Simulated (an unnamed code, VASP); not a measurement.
One calculation of Zr3Si2, two programs

```xyz
10
Lattice="7.0656 0.0000 0.0000 0.0000 7.0656 0.0000 0.0000 0.0000 3.9360" Properties=species:S:1:pos:R:3 pbc="T T T"
Zr    1.2328    4.7656    1.9680
Zr    5.8328    2.3000    1.9680
Zr    2.3000    1.2328    1.9680
Zr    4.7656    5.8328    1.9680
Zr    0.0000    0.0000    0.0000
Zr    3.5328    3.5328    0.0000
Si    4.3975    0.8648    0.0000
Si    2.6680    6.2008    0.0000
Si    6.2008    4.3975    0.0000
Si    0.8648    2.6680    0.0000
```

Change from the starting cell: strain +0.000 along x and y, +0.080 along z, atoms carried along.

Alike in both runs: task single point; functional PBEsol; k mesh 6 × 6 × 12; occupations gaussian, width 0.15 eV; no spin polarisation.

```csv
,VASP,unnamed code
version,VASP 6.6.1,unnamed code
potentials or method,"VASP PAW PBE potentials, release 64 (Zr_sv, Si)","scalar-relativistic, plane waves, PAW"
plane-wave cutoff (eV),520,420
valence electrons in the cell,88,88
```

|  | VASP | unnamed code | unnamed code less VASP |
| --- | --- | --- | --- |
| gap on the k mesh at the Fermi level (eV) | none | none | - |
| pressure (GPa) | -8.4 | -8.5 | -0.14 |
| traceless stress, the component that is largest in VASP (GPa) | -5.19 | -5.18 | +0.005 |
| rms of the force components (eV/Å) | 0.034 | 0.036 | +0.0018 |

VASP's potentials were made for PBE, not for PBEsol. Atom by atom the forces differ by 0.002 eV/Å (rms over components). A gap of «none» marks a metal or a gap that the smearing closes. With one functional, cell and mesh, what is left measures potentials, basis and numerics.

Cost of the runs:

|  | VASP | unnamed code |
| --- | --- | --- |
| wall time | not given | 26 s |
| run on | 1 core | 2 threads |
| processor | Intel Xeon 6975P-C (Granite Rapids) | Arm Neoverse V1 |
| launch command | `mpirun -np 1 vasp_std > vasp.out` | `dft run input.yaml --threads 2 --pin off --max-ram 5120MiB --backend cpu --events-out ev --progress --plain --runs-dir out` |

Each time is that of a single run on a host shared with other jobs, which can slow it. A time includes anything else that the run computed. The unnamed code was a development build. These times show the scale of the cost.
